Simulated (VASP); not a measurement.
Wanted: the native input for a VASP 6.6.1 run.

| Item | Value |
| --- | --- |
| Task | single point |
| Functional | PBE |
| Potentials or basis | VASP PAW PBE potentials, release 64 (Si, S) |
| Cutoff | 400 eV |
| k mesh | 5 × 6 × 5 |
| Occupations | fermi-dirac, width 0.03 eV |
| Spin | no spin polarisation |
| Dipole correction | no |
| k mesh for the DOS | 8 × 9 × 8 |
| Occupations for the DOS | tetrahedron |
| Further INCAR settings | ALGO = Normal; EDIFF = 1e-06; ISYM = 0 |

The system is SiS2.

```
Si S
1.0
    -2.82500    4.78500    2.77000
     2.82500   -4.78500    2.77000
     2.82500    4.78500   -2.77000
Si S
2 4
Cartesian
  0.0000 0.0000 4.1550
  0.0000 0.0000 1.3850
  1.5990 3.6653 2.7700
  1.2261 1.1197 0.0000
  1.2260 -1.1197 2.7700
  1.5990 5.9047 0.0000
```

These files were run (other wordings do the same):

POSCAR

```
SiS2
1.0
   -2.8250000000      4.7850000000      2.7700000000
    2.8250000000     -4.7850000000      2.7700000000
    2.8250000000      4.7850000000     -2.7700000000
Si S
2 4
Direct
    0.7500000000      0.7500000000      0.0000000000
    0.2500000000      0.2500000000      0.0000000000
    0.8830000000      0.7830000000      0.6660000000
    0.1170000000      0.2170000000      0.3340000000
    0.3830000000      0.7170000000      0.1000000000
    0.6170000000      0.2830000000      0.9000000000
```

INCAR.step1

```
ALGO = Normal
EDIFF = 1E-6
ENCUT = 400
GGA = PE
GGA_COMPAT = F
ISIF = 2
ISMEAR = -1
ISYM = 0
LASPH = T
LCHARG = T
LORBIT = 11
LREAL = F
LWAVE = F
NBANDS = 25
NEDOS = 2001
NELM = 120
PREC = Accurate
SIGMA = 0.03
```

KPOINTS.step1

```
k-points
0
Gamma
  5 6 5
```

INCAR.step2

```
ALGO = Normal
EDIFF = 1E-6
ENCUT = 400
GGA = PE
GGA_COMPAT = F
ICHARG = 11
ISIF = 2
ISMEAR = -5
ISYM = 0
LASPH = T
LCHARG = F
LORBIT = 11
LREAL = F
LWAVE = F
NEDOS = 1001
NELM = 120
PREC = Accurate
SIGMA = 0.03
```

KPOINTS.step2

```
k-points
0
Gamma
  8 9 8
```

Potentials or basis: VASP PAW PBE potentials, release 64 (Si, S).

Launch:

```bash
$ cat potpaw_PBE.64/Si/POTCAR potpaw_PBE.64/S/POTCAR > POTCAR
$ cp INCAR.step1 INCAR
$ cp KPOINTS.step1 KPOINTS
$ mpirun -np 1 vasp_std > vasp.out
$ cp INCAR.step2 INCAR
$ cp KPOINTS.step2 KPOINTS
$ mpirun -np 1 vasp_std > vasp.out
```

Results of the run:

```yaml
Valence_electrons_inside_the_program's_atomic_spheres: Si 1.54; S 3.74
```

Wall time 18 min on 1 thread of Oxide Virtual Turin-like Processor (shared host), peak memory 0.55 GiB.
